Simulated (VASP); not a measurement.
A run of VASP 6.6.1:

INCAR

```
PREC = Accurate
ENCUT = 520
EDIFF = 1E-6
ISMEAR = 0
SIGMA = 0.02
LREAL = Auto
LASPH = T
NELM = 120
ALGO = Normal
ISIF = 2
LWAVE = F
LCHARG = F
GGA = PE
NBANDS = 236
GGA_COMPAT = F
```

KPOINTS

```
regular mesh
0
Gamma
  1 1 1
```

The input POSCAR:

```
Si12HO24
1.0
    9.8316000000      0.0000000000      0.0000000000
   -4.9158000000      8.5144153600      0.0000000000
    0.0000000000      0.0000000000     10.8182000000
Si O H
24 48 2
Direct
    0.2729970000      0.9982097300      0.1648065600
    0.9982097300      0.2729970000      0.3351934400
    0.2334489700      0.2294570300      0.9960784000
    0.2650092400      0.9993762900      0.6632541300
    0.9993762900      0.2650092400      0.8367458700
    0.2294570300      0.2334489700      0.5039216000
    0.2698072000      0.4995745300      0.1628012900
    0.9995588900      0.7560459600      0.3324968200
    0.2398882300      0.7371538500      0.9973963300
    0.2662367400      0.4973192900      0.6730615200
    0.0031434400      0.7718170900      0.8366325200
    0.2279718100      0.7253496400      0.5024915900
    0.7560459600      0.9995588900      0.1675031800
    0.4995745300      0.2698072000      0.3371987100
    0.7253496400      0.2279718100      0.9975084100
    0.7718170900      0.0031434400      0.6633674800
    0.4973192900      0.2662367400      0.8269384800
    0.7371538500      0.2398882300      0.5026036700
    0.7614594300      0.4964415700      0.1662854400
    0.4964415700      0.7614594300      0.3337145600
    0.7357861800      0.7386554100      0.0027173600
    0.7682826300      0.5035711900      0.6692557900
    0.5035711900      0.7682826300      0.8307442100
    0.7386554100      0.7357861800      0.4972826400
    0.0664457300      0.2113302300      0.4465782600
    0.3005618500      0.3669483900      0.1007785700
    0.1388127000      0.4301812400      0.2722317000
    0.2113302300      0.0664457300      0.0534217400
    0.3669483900      0.3005618500      0.3992214300
    0.4301812400      0.1388127000      0.2277683000
    0.0640579000      0.1977066000      0.9460026100
    0.2899166300      0.3573084500      0.6178009200
    0.1391562100      0.4323200700      0.7854631500
    0.1977066000      0.0640579000      0.5539973900
    0.3573084500      0.2899166300      0.8821990800
    0.4323200700      0.1391562100      0.7145368500
    0.0612970200      0.6936869400      0.4469071500
    0.3128506800      0.8710420900      0.1045410200
    0.1431301400      0.9127066600      0.2731612400
    0.2093950700      0.5720347300      0.0551176300
    0.3551684400      0.7814226200      0.3908887000
    0.4342486300      0.6320502000      0.2231165100
    0.0733944100      0.7119797800      0.9466837800
    0.2922160000      0.8615412000      0.6078367000
    0.1394816700      0.9347086900      0.7767024700
    0.2013773200      0.5632696300      0.5635607900
    0.3637857300      0.7945209100      0.8830900000
    0.4350965700      0.6339157100      0.7238065400
    0.5720347300      0.2093950700      0.4448823700
    0.7814226200      0.3551684400      0.1091113000
    0.6320502000      0.4342486300      0.2768834900
    0.6936869400      0.0612970200      0.0530928500
    0.8710420900      0.3128506800      0.3954589800
    0.9127066600      0.1431301400      0.2268387600
    0.5632696300      0.2013773200      0.9364392100
    0.7945209100      0.3637857300      0.6169100000
    0.6339157100      0.4350965700      0.7761934600
    0.7119797800      0.0733944100      0.5533162200
    0.8615412000      0.2922160000      0.8921633000
    0.9347086900      0.1394816700      0.7232975300
    0.5724587700      0.7066718700      0.4427542100
    0.7940524600      0.8672754900      0.1142224900
    0.6249847400      0.9293625600      0.2762601900
    0.7066718700      0.5724587700      0.0572457900
    0.8672754900      0.7940524600      0.3857775100
    0.9293625600      0.6249847400      0.2237398100
    0.5720632700      0.7110193900      0.9437599200
    0.8026194600      0.8684849400      0.6056639900
    0.6390220300      0.9317758100      0.7714129800
    0.7110193900      0.5720632700      0.5562400800
    0.8684849400      0.8026194600      0.8943360100
    0.9317758100      0.6390220300      0.7285870200
    0.1656197400      0.1389612500      0.2864515800
    0.1389612500      0.1656197400      0.2135484200
```

Potentials or basis: VASP PAW PBE potentials, release 64 (Si, O, H).

Launch:

```console
$ cat potpaw_PBE.64/Si/POTCAR potpaw_PBE.64/O/POTCAR potpaw_PBE.64/H/POTCAR > POTCAR
$ mpirun -np 1 vasp_gam > vasp.out
```

Hardware: 1 thread of Intel(R) Xeon(R) Platinum 8375C CPU @ 2.90GHz (Ice Lake), on a shared host.

Q: How long does it take, and how much memory?

A: Run time: 7.2 min on 1 thread of Intel(R) Xeon(R) Platinum 8375C CPU @ 2.90GHz (Ice Lake) (shared host), peak memory 0.94 GiB. Counts: scf iterations 16, k points 1.
